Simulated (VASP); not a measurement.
Input of a VASP 6.6.1 run:

File INCAR:

```
  PREC = Accurate
  ENCUT = 520
  EDIFF = 1E-6
  ISMEAR = 1
  SIGMA = 0.1
  LREAL = F
  LASPH = T
  NELM = 120
  ALGO = Normal
  ISIF = 2
  LWAVE = F
  LCHARG = F
  LDIPOL = T
  IDIPOL = 3
  DIPOL = 0.5 0.5 0.486
  GGA = PE
  NBANDS = 80
  GGA_COMPAT = F
  NELMDL = -8
```

KPOINTS

```
regular mesh
0
Gamma
  8 8 1
```

POSCAR

```
Ba2Zr3Al8O8
1.0
    4.2272125028      0.0000000000      0.0000000000
    0.0000000000      4.2272125028      0.0000000000
    0.0000000000      0.0000000000     28.2052355858
Zr O Ba Al
3 8 2 8
Direct
    0.5000000000      0.5000000000      0.2199137740
    0.5000000000      0.5000000000      0.3663759769
    0.5000000000      0.5000000000      0.5150897973
    0.0000000000      0.5000000000      0.2184587458
    0.5000000000      0.0000000000      0.2184587458
    0.5000000000      0.5000000000      0.2902364769
    0.0000000000      0.5000000000      0.3662862376
    0.5000000000      0.0000000000      0.3662862376
    0.5000000000      0.5000000000      0.4404644854
    0.0000000000      0.5000000000      0.5150585193
    0.5000000000      0.0000000000      0.5150585193
    0.0000000000      0.0000000000      0.2864656521
    0.0000000000      0.0000000000      0.4393507550
    0.0000000000      0.5000000000      0.5841773741
    0.5000000000      0.0000000000      0.5841773741
    0.5000000000      0.5000000000      0.6455696292
    0.0000000000      0.0000000000      0.6467999604
    0.0000000000      0.5000000000      0.7109435165
    0.5000000000      0.0000000000      0.7109435165
    0.5000000000      0.5000000000      0.7779862078
    0.0000000000      0.0000000000      0.7783247985
```

Potentials or basis: VASP PAW PBE potentials, release 64 (Zr_sv, O, Ba_sv, Al).

Command:

```sh
$ cat potpaw_PBE.64/Zr_sv/POTCAR potpaw_PBE.64/O/POTCAR potpaw_PBE.64/Ba_sv/POTCAR potpaw_PBE.64/Al/POTCAR > POTCAR
$ mpirun -np 1 vasp_std > vasp.out
```

Task: Estimate the largest force.

Result: 0.094 eV/Å.

Task: Estimate the band gap on the k mesh.

Result: Zero (bands 64 and 65 overlap by 0.41 eV).

Forces on the atoms (eV/Å):
```
Zr   0.000  0.000 -0.094
Zr   0.000  0.000 -0.020
Zr   0.000  0.000  0.036
O    0.000  0.000 -0.053
O    0.000  0.000 -0.053
O    0.000  0.000  0.045
O    0.000  0.000 -0.013
O    0.000  0.000 -0.013
O    0.000  0.000  0.009
O    0.000  0.000  0.023
O    0.000  0.000  0.023
Ba   0.000  0.000  0.062
Ba   0.000  0.000  0.028
Al   0.000  0.000  0.012
Al   0.000  0.000  0.012
Al   0.000  0.000 -0.001
Al   0.000  0.000 -0.002
Al   0.000  0.000  0.000
Al   0.000  0.000  0.000
Al   0.000  0.000  0.001
Al   0.000  0.000  0.001
```

Caveat: spin-orbit coupling is left out, which moves the levels of the heavy elements.

Run time: the PBE single point behind this (21 atoms in its input) took 48 min (wall time) on one MPI rank of virtual AMD Turin. The host was shared, so the time is rough.
